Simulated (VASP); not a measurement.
Write the native input for VASP 6.6.1 that does the following.

```yaml
Task: single point
Functional: LDA
Potentials_or_basis: VASP PAW LDA potentials, release 64 (Ca_sv, F)
Cutoff: 600 eV
k_mesh: 8 × 8 × 8
Occupations: fermi-dirac, width 0.05 eV
Spin: no spin polarisation
Dipole_correction: no
Further_INCAR_settings: ALGO = Normal; EDIFF = 1e-06; NBANDS = 19
```

The structure of CaF2 lies in POSCAR:

```
CaF2
1.0
    0.0000000000      2.7490866198      2.7490866198
    2.7490866198      0.0000000000      2.7490866198
    2.7490866198      2.7490866198      0.0000000000
Ca F
1 2
Direct
    0.0000000000      0.0000000000      0.0000000000
    0.7500000000      0.7500000000      0.7500000000
    0.2500000000      0.2500000000      0.2500000000
```

These files were run (other wordings do the same):

INCAR

```
SYSTEM = CaF2
PREC     = Accurate       ! precision mode
ENCUT    = 600            ! plane-wave cutoff, eV
EDIFF    = 1E-6           ! SCF threshold, eV
ISMEAR   = -1             ! smearing method
SIGMA    = 0.05           ! smearing width, eV
LREAL    = .False.        ! projectors in reciprocal space
LASPH    = .True.         ! aspherical terms in the spheres
NELM     = 120            ! most SCF steps
ALGO     = Normal         ! electronic algorithm
ISIF     = 2              ! what is computed and relaxed
LWAVE    = .False.        ! write WAVECAR
LCHARG   = .True.         ! write CHGCAR
LELF     = .True.         ! ELF
LVHAR    = .True.       
NBANDS   = 19             ! bands
GGA_COMPAT= .False.
```

KPOINTS

```
Automatic mesh
0
Gamma
  8 8 8
  0 0 0
```

Potentials or basis: VASP PAW LDA potentials, release 64 (Ca_sv, F).

The run is started by

```sh
$ cat potpaw_LDA.64/Ca_sv/POTCAR potpaw_LDA.64/F/POTCAR > POTCAR
$ mpirun -np 1 vasp_std > vasp.out
```

Results of the run:

| Quantity | Value |
| --- | --- |
| Pressure | -7.5 GPa |
| Band gap on the k mesh | 6.79 eV (least direct gap 7.05 eV) |

Caveat: the cell stands under tension.

It took 31 s on 1 thread of Intel Xeon 8259CL (shared host), peak memory 0.17 GiB.
